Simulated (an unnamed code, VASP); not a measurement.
Two plane-wave programs on Ir

Contents of INCAR:

```
PREC = Accurate
ENCUT = 600
EDIFF = 1E-6
ISMEAR = 0
SIGMA = 0.1
LREAL = False
LASPH = True
NELM = 60
ALGO = Fast
ISIF = 3
LWAVE = False
LCHARG = False
GGA = PE
IBRION = 2
NSW = 80
EDIFFG = -0.003
```

File KPOINTS:

```
regular mesh
0
Gamma
  48 48 48
```

File POSCAR:

```
Ir
1.0
    0.0000000000      1.9200000000      1.9200000000
    1.9200000000      0.0000000000      1.9200000000
    1.9200000000      1.9200000000      0.0000000000
Ir
1
Direct
    0.0000000000      0.0000000000      0.0000000000
```

Input for the unnamed code:

```yaml
crystal:
  lattice:
    - [0.0, 1.92, 1.92]
    - [1.92, 0.0, 1.92]
    - [1.92, 1.92, 0.0]
  atoms:
    - { symbol: Ir, position: [0.0, 0.0, 0.0] }
scf:
  occupations: { method: gaussian, width: 0.1 }
output:
  forces: true
  stress: true
  eigenvalues: true
  write_density: true
  write_potential: true
  elf: true
  volumetric_format: npy
kpoints:
  mp_grid: { grid: [48, 48, 48] }
hamiltonian:
  xc: pbe
relax:
  f_tol: 0.003
  max_steps: 60
  cell: { stress_tol: 0.02 }
```

Alike in both runs: task relaxation of cell and atoms; functional PBE; k mesh 48 × 48 × 48; occupations gaussian, width 0.1 eV; no spin polarisation.

```csv
,VASP,unnamed code
version,VASP 6.6.1,unnamed code
potentials or method,"VASP PAW PBE potentials, release 64 (Ir)","scalar-relativistic, plane waves, PAW"
plane-wave cutoff (eV),600,420
valence electrons in the cell,9,17
```

The unnamed code gave:

- gap on the k mesh at the Fermi level, each at its own relaxed structure (eV): none
- relaxed volume (Å³/atom): 14.50
- relaxed length of the cell vector where the two differ most in proportion (Å): 2.737

Problem. What did VASP give for the same quantities?

Solution. gap on the k mesh at the Fermi level, each at its own relaxed structure (eV): none; relaxed volume (Å³/atom): 14.52; relaxed length of the cell vector where the two differ most in proportion (Å): 2.738.

A gap of «none» marks a metal or a gap that the smearing closes. VASP's potentials hold 9 valence electrons a cell and the unnamed code's 17, so a difference there can come from the potentials and not from the codes.

Neither program's run includes spin-orbit coupling.

How long it took:

- unnamed code: 31 s of wall time on 8 threads of an AMD EPYC 7R13 (Zen 3), started by `dft run input.yaml --threads 8 --pin off --max-ram 24576MiB --backend cpu --events-out ev --progress --plain --runs-dir out`.

Each run was timed once on a host shared with other jobs, which can slow it. The unnamed code's time covers its whole relaxation, of 8 steps. The unnamed code was a development build. These times show the scale of the cost.
